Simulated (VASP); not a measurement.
# BiTe (Fm-3m) in VASP: electric field gradients with LDA

Aim: the electric field gradients of BiTe with LDA.

Everything below comes from runs of VASP 6.6.1. Logs are shortened: lines on timing, memory, paths and dates and some standing lists are left out, and cuts for length are marked.

### Step 1. The cell of the first run

The structure is cubic, space group Fm-3m (No. 225). The conventional cell has a = 6.419 Å, b = 6.419 Å, c = 6.419 Å, α = 90.00°, β = 90.00°, γ = 90.00°. Within 4.2 Å of Bi (site symmetry m-3m) lie 6 Te at 3.21 Å. Te (site symmetry m-3m) has 6 Bi at 3.21 Å within 4.2 Å.

### Step 2. Electric field gradients, LDA (33.06 Å³/atom)

Contents of INCAR:

```
PREC = Accurate
ENCUT = 400
EDIFF = 1E-8
ISMEAR = -1
SIGMA = 0.05
LREAL = False
LASPH = True
NELM = 120
ALGO = Normal
ISIF = 2
LWAVE = False
LCHARG = False
LEFG = True
NBANDS = 18
GGA_COMPAT = False
```

Contents of KPOINTS:

```
regular mesh
0
Gamma
  10 10 10
```

Contents of POSCAR:

```
BiTe
1.0
    0.0000000000      3.2093468803      3.2093468803
    3.2093468803      0.0000000000      3.2093468803
    3.2093468803      3.2093468803      0.0000000000
Bi Te
1 1
Direct
    0.0000000000      0.0000000000      0.0000000000
    0.5000000000      0.5000000000      0.5000000000
```

Potentials or basis: VASP PAW LDA potentials, release 64 (Bi_d, Te).

Started as:

```bash
$ cat potpaw_LDA.64/Bi_d/POTCAR potpaw_LDA.64/Te/POTCAR > POTCAR
$ mpirun -np 1 vasp_std > vasp.out
```

OUTCAR:

```text
PREC = Accurate
   ENCUT = 400
   EDIFF = 1E-8
   ISMEAR = -1
   LREAL = False
   LASPH = True
   NELM = 120
   ISIF = 2

 ion  position               nearest neighbor table
   1  0.000  0.000  0.000-   2 3.21   2 3.21   2 3.21   2 3.21   2 3.21   2 3.21
   2  0.500  0.500  0.500-   1 3.21   1 3.21   1 3.21   1 3.21   1 3.21   1 3.21

  LATTYP: Found a face centered cubic cell.
 ALAT       =     6.4186937606

  Lattice vectors:

 A1 = (   0.0000000000,   3.2093468803,   3.2093468803)
 A2 = (   3.2093468803,   0.0000000000,   3.2093468803)
 A3 = (   3.2093468803,   3.2093468803,   0.0000000000)

Analysis of symmetry for initial positions (statically):
=====================================================================
 Subroutine PRICEL returns:
 Original cell was already a primitive cell.

 Routine SETGRP: Setting up the symmetry group for a
 face centered cubic supercell.

 Subroutine GETGRP returns: Found 48 space group operations
 (whereof 48 operations were pure point group operations)
 out of a pool of 48 trial point group operations.

The static configuration has the point symmetry O_h .

Analysis of symmetry for dynamics (positions and initial velocities):
=====================================================================
 Subroutine PRICEL returns:
 Original cell was already a primitive cell.

 Routine SETGRP: Setting up the symmetry group for a
 face centered cubic supercell.

 Subroutine GETGRP returns: Found 48 space group operations
 (whereof 48 operations were pure point group operations)
 out of a pool of 48 trial point group operations.

The dynamic configuration has the point symmetry O_h .

 Subroutine INISYM returns: Found 48 space group operations
 (whereof 48 operations are pure point group operations),
 and found     1 'primitive' translations

----------------------------------------------------------------------------------------

                                     Primitive cell

  volume of cell :      66.1120

  direct lattice vectors                    reciprocal lattice vectors
     0.000000000  3.209346880  3.209346880    -0.155794939  0.155794939  0.155794939
     3.209346880  0.000000000  3.209346880     0.155794939 -0.155794939  0.155794939
     3.209346880  3.209346880  0.000000000     0.155794939  0.155794939 -0.155794939

  length of vectors
     4.538701884  4.538701884  4.538701884     0.269844749  0.269844749  0.269844749

  position of ions in fractional coordinates (direct lattice)
     0.000000000  0.000000000  0.000000000
     0.500000000  0.500000000  0.500000000

  ion indices of the primitive-cell ions
   primitive index   ion index
                 1           1
                 2           2

----------------------------------------------------------------------------------------

 KPOINTS: regular mesh

Automatic generation of k-mesh.
 Grid dimensions read from file:
 generate k-points for:   10   10   10

 Generating k-lattice:

  Cartesian coordinates                     Fractional coordinates (reciprocal lattice)
    -0.015579494  0.015579494  0.015579494     0.100000000  0.000000000  0.000000000
     0.015579494 -0.015579494  0.015579494     0.000000000  0.100000000  0.000000000
     0.015579494  0.015579494 -0.015579494     0.000000000  0.000000000  0.100000000

  Length of vectors
     0.026984475  0.026984475  0.026984475

  Shift w.r.t. Gamma in fractional coordinates (k-lattice)
     0.000000000  0.000000000  0.000000000

 Subroutine IBZKPT returns following result:
 ===========================================

 Found     47 irreducible k-points:

 Following reciprocal coordinates:
            Coordinates               Weight
  0.000000  0.000000  0.000000      1.000000
  0.100000  0.000000  0.000000      8.000000
  0.200000  0.000000  0.000000      8.000000
  0.300000  0.000000  0.000000      8.000000
  0.400000  0.000000  0.000000      8.000000
  0.500000  0.000000  0.000000      4.000000
[... 16 lines left out ...]
  0.300000  0.300000  0.000000      6.000000
  0.400000  0.300000  0.000000     24.000000
 [... further k-points ...]
   k-points           NKPTS =     47   k-points in BZ     NKDIM =     47   number of bands    NBANDS=     18
   number of dos      NEDOS =    301   number of ions     NIONS =      2
   total plane-waves  NPLWV =  27000
   dimension x,y,z NGX =    30 NGY =   30 NGZ =   30
   dimension x,y,z NGXF=    60 NGYF=   60 NGZF=   60
   ions per type =               1   1
   NGX,Y,Z   is equivalent  to a cutoff of  10.99, 10.99, 10.99 a.u.
   NGXF,Y,Z  is equivalent  to a cutoff of  21.98, 21.98, 21.98 a.u.
 SYSTEM =  unknown system
   PREC   = accura    normal or accurate (medium, high low for compatibility)
   ISTART =      0    job   : 0-new  1-cont  2-samecut
   ICHARG =      2    charge: 1-file 2-atom 10-const
   ISPIN  =      1    spin polarized calculation?
   LNONCOLLINEAR =      F non collinear calculations
   LSORBIT =      F    spin-orbit coupling
   LASPH  =      T    aspherical Exc in radial PAW
   ENCUT  =  400.0 eV  29.40 Ry    5.42 a.u.   7.40  7.40  7.40*2*pi/ulx,y,z
   NELM   =    120;   NELMIN=  2; NELMDL= -5     # of ELM steps
   EDIFF  = 0.1E-07   stopping-criterion for ELM
   LREAL  =      F    real-space projection
   EDIFFG = 0.1E-06   stopping-criterion for IOM
   NSW    =      0    number of steps for IOM
   IBRION =     -1    ionic relax: 0-MD 1-quasi-New 2-CG
   NFREE  =      0    steps in history (QN), initial steepest desc. (CG)
   ISIF   =      2    stress and relaxation
   ISYM   =      2    0-nonsym 1-usesym 2-fastsym
   POTIM  = 0.5000    time-step for ionic-motion
   TEBEG  =    0.0;   TEEND  =   0.0 temperature during run
   PSTRESS=    0.0 pullay stress
   NELECT =      21.0000    total number of electrons
   NUPDOWN=      -1.0000    fix difference up-down
   EMIN   =  10.00;   EMAX   =-10.00  energy-range for DOS
   EFERMI =   0.00;   METHOD = LEGACY
   ISMEAR =    -1;   SIGMA  =   0.05  broadening in eV -4-tet -1-fermi 0-gaus
   EFERMI_NEDOS =   21; number of points for ismear=-14 and -15
   IALGO  =     38    algorithm
   IMIX   =      4    mixing-type and parameters
     AMIX     =   0.40;   BMIX     =  1.00
     AMIX_MAG =   1.60;   BMIX_MAG =  1.00
  volume/ion in A,a.u.               =      33.06       223.07
  Fermi-wavevector in a.u.,A,eV,Ry     =   1.117004  2.110831 16.975951  1.247697
  Thomas-Fermi vector in A             =   2.253623
   LORBIT       =      0    0 simple, 1 ext, 2 COOP (PROOUT), +10 PAW based schemes
   GGA     = CA    functional components
   LHFCALC =     F    Hartree Fock is set to
   AEXX    =    0.0000 exact exchange contribution
   IVDW    =     0    specifies the selected vdW correction
   LEPSILON=     F    determine dielectric tensor
   LRPA    =     F    only Hartree local field effects (RPA)
 non-spin polarized calculation
  energy-cutoff  :      400.00
  volume of cell :       66.11
 maximum number of plane-waves:      1243
 NGX is ok and might be reduce to    30

 number of electron      20.9999995 magnetization

 Free energy of the ion-electron system (eV)
  ---------------------------------------------------
  ext. energy  EPLUGINS =         0.00000000
  ---------------------------------------------------
  free energy    TOTEN  =        -8.51455477 eV

  energy without entropy =       -8.50209285  energy(sigma->0) =       -8.50832381

 E-fermi :   6.7103     XC(G=0):  -9.7802

 val. band max:        6.6980882609   @ k =  -0.2000   0.1000   0.0000
 cond. band min:       6.7115735207   @ k =   0.5000   0.1000   0.0000
 fundamental gap:      0.0134852598
 Fermi energy:         6.7102951356

 k-point     1 :       0.0000    0.0000    0.0000
  band No.  band energies     occupation
      1     -16.3560      2.00000
      2     -16.3560      2.00000
      3     -16.3472      2.00000
      4     -16.3472      2.00000
      5     -16.3472      2.00000
      6      -6.9677      2.00000
[... 10 lines left out ...]
     17      12.9078      0.00000
     18      13.1668      0.00000

 k-point     2 :       0.1000    0.0000    0.0000
  band No.  band energies     occupation
      1     -16.3563      2.00000
      2     -16.3563      2.00000
      3     -16.3470      2.00000
      4     -16.3466      2.00000
      5     -16.3466      2.00000
      6      -6.8757      2.00000
[... 10 lines left out ...]
     17      13.5249      0.00000
     18      13.8908      0.00000

 k-point     3 :       0.2000    0.0000    0.0000
  band No.  band energies     occupation
      1     -16.3574      2.00000
      2     -16.3574      2.00000
      3     -16.3465      2.00000
      4     -16.3448      2.00000
      5     -16.3448      2.00000
      6      -6.6019      2.00000
[... 10 lines left out ...]
     17      14.8790      0.00000
     18      15.2124      0.00000

 k-point     4 :       0.3000    0.0000    0.0000
  band No.  band energies     occupation
      1     -16.3590      2.00000
      2     -16.3590      2.00000
      3     -16.3459      2.00000
      4     -16.3425      2.00000
      5     -16.3425      2.00000
      6      -6.1546      2.00000
[... 10 lines left out ...]
     17      16.1664      0.00000
     18      16.7967      0.00000

 k-point     5 :       0.4000    0.0000    0.0000
  band No.  band energies     occupation
      1     -16.3603      2.00000
      2     -16.3603      2.00000
      3     -16.3454      2.00000
      4     -16.3405      2.00000
      5     -16.3405      2.00000
      6      -5.5518      2.00000
[... 10 lines left out ...]
     17      15.7643      0.00000
     18      17.1145      0.00000

 k-point     6 :       0.5000    0.0000    0.0000
  band No.  band energies     occupation
      1     -16.3608      2.00000
      2     -16.3608      2.00000
      3     -16.3452      2.00000
      4     -16.3398      2.00000
      5     -16.3398      2.00000
      6      -4.9552      2.00000
[... 307 lines left out ...]
 k-point    21 :      -0.3000    0.2000    0.0000
  band No.  band energies     occupation
      1     -16.3609      2.00000
      2     -16.3595      2.00000
      3     -16.3439      2.00000
      4     -16.3412      2.00000
      5     -16.3410      2.00000
      6      -5.4953      2.00000
[... 10 lines left out ...]
     17      15.2581      0.00000
     18      16.3142      0.00000

 k-point    22 :      -0.2000    0.2000    0.0000
  band No.  band energies     occupation
      1     -16.3595      2.00000
      2     -16.3587      2.00000
      3     -16.3453      2.00000
      4     -16.3430      2.00000
      5     -16.3416      2.00000
      6      -6.0191      2.00000
[... 10 lines left out ...]
     17      14.7357      0.00000
     18      16.1009      0.00000

 k-point    23 :       0.3000    0.3000    0.0000
  band No.  band energies     occupation
      1     -16.3662      2.00000
      2     -16.3525      2.00000
      3     -16.3498      2.00000
      4     -16.3396      2.00000
      5     -16.3396      2.00000
      6      -5.9605      2.00000
[... 10 lines left out ...]
     17      14.8182      0.00000
     18      14.8182      0.00000

 k-point    24 :       0.4000    0.3000    0.0000
  band No.  band energies     occupation
      1     -16.3680      2.00000
      2     -16.3526      2.00000
      3     -16.3497      2.00000
      4     -16.3383      2.00000
      5     -16.3379      2.00000
      6      -5.6088      2.00000
[... 10 lines left out ...]
     17      15.7034      0.00000
     18      15.7830      0.00000

 [... further k-points ...]

------------------------ aborting loop because EDIFF is reached ----------------------------------------

  FORCE on cell =-STRESS in cart. coord.  units (eV):
  Direction    XX          YY          ZZ          XY          YZ          ZX
  --------------------------------------------------------------------------------------
  -------------------------------------------------------------------------------------
  Total       -0.6733058     -0.6733058     -0.6733058      0.0000000      0.0000000     -0.0000000
  in kB      -16.3170985    -16.3170985    -16.3170985      0.0000000      0.0000000     -0.0000000
  external PRESSURE =     -16.3170985 kB  Pullay stress =       0.0000000 kB

 VOLUME and BASIS-vectors are now :
 -----------------------------------------------------------------------------
  energy-cutoff  :      400.00
  volume of cell :       66.11
      direct lattice vectors                 reciprocal lattice vectors
     0.000000000  3.209346880  3.209346880    -0.155794939  0.155794939  0.155794939
     3.209346880  0.000000000  3.209346880     0.155794939 -0.155794939  0.155794939
     3.209346880  3.209346880  0.000000000     0.155794939  0.155794939 -0.155794939

 POSITION                                       TOTAL-FORCE (eV/Angst)
 -----------------------------------------------------------------------------------
      0.00000      0.00000      0.00000        -0.000000     -0.000000     -0.000000
      3.20935      3.20935      3.20935         0.000000      0.000000      0.000000
 -----------------------------------------------------------------------------------
    total drift:                               -0.000000      0.000000      0.000000

  FREE ENERGIE OF THE ION-ELECTRON SYSTEM (eV)
  ---------------------------------------------------
  free  energy   TOTEN  =        -8.5145547716 eV

  energy  without entropy=       -8.5020928480  energy(sigma->0) =       -8.50832381

 Electric field gradients (V/A^2)
---------------------------------------------------------------------
 ion       V_xx      V_yy      V_zz      V_xy      V_xz      V_yz
---------------------------------------------------------------------
   1      -0.000    -0.000     0.000     0.002     0.002     0.002
   2      -0.000     0.000     0.000     0.000     0.000     0.000
---------------------------------------------------------------------

 Electric field gradients after diagonalization (V/A^2)
 (convention: |V_zz| > |V_xx| > |V_yy|)
----------------------------------------------------------------------
 ion       V_xx      V_yy      V_zz     asymmetry (V_yy - V_xx)/ V_zz
----------------------------------------------------------------------
   1      -0.002    -0.002     0.003       0.000
   2      -0.000    -0.000     0.001       0.000
----------------------------------------------------------------------

           NMR quadrupolar parameters

 Cq : quadrupolar parameter    Cq=e*Q*V_zz/h
 eta: asymmetry parameters     (V_yy - V_xx)/ V_zz
 Q  : nuclear electric quadrupole moment in mb (millibarn)
----------------------------------------------------------------------
 ion       Cq(MHz)       eta       Q (mb)
----------------------------------------------------------------------
   1       0.000       0.000       1.000
   2       0.000       0.000       1.000
----------------------------------------------------------------------
```

It used 41 s of CPU time on 1 thread of Intel Xeon 8481C (shared host).

What came out:

- Free energy: -8.5146 eV
- Pressure: -1.6 GPa
- Band gap on the k mesh: zero (an odd number of electrons rules out a gap without spin polarisation)
- Largest electric field gradient by atom: under 0.05 V/Å² on every atom

Caveat: spin-orbit coupling is left out, which moves the levels of the heavy elements; an odd number of electrons without spin polarisation forces a metal; a magnetic or distorted state may lie lower.
